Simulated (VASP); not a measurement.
Crystal: LiBr.

```
CELL_PARAMETERS angstrom
0.00000 2.74450 2.74450
2.74450 0.00000 2.74450
2.74450 2.74450 0.00000
ATOMIC_POSITIONS crystal
Li 0.00000 0.00000 0.00000
Br 0.50000 0.50000 0.50000
```

Base run:

* Program: VASP 6.6.1
* Functional: r2SCAN
* Potentials or basis: VASP PAW PBE potentials, release 64 (Li_sv, Br)
* Cutoff: 720 eV
* k mesh: 8 × 8 × 8
* Occupations: fermi-dirac, width 0.03 eV
* Spin: no spin polarisation

Its results: band gap on the k mesh 5.91 eV; pressure -0.6 GPa.

Question: The run is repeated on the same cell with these changes: functional from r2SCAN to PBEsol; cutoff from 720 eV to 650 eV. What comes out?

Answer: Band gap on the k mesh 4.80 eV; pressure -1.2 GPa.

Caveats: the PAW data sets were made with another functional, which shifts forces and pressure a little.

A k mesh can miss the band edges.

Cost: of two timed runs behind this (inputs of 2 atoms), the shorter took 12 s of wall time and the longer 87 s, on one MPI rank of Intel Xeon Platinum 8259CL (Skylake/Cascade Lake). Launch command: `mpirun -np 1 vasp_std > vasp.out`. The hosts were shared with other jobs.
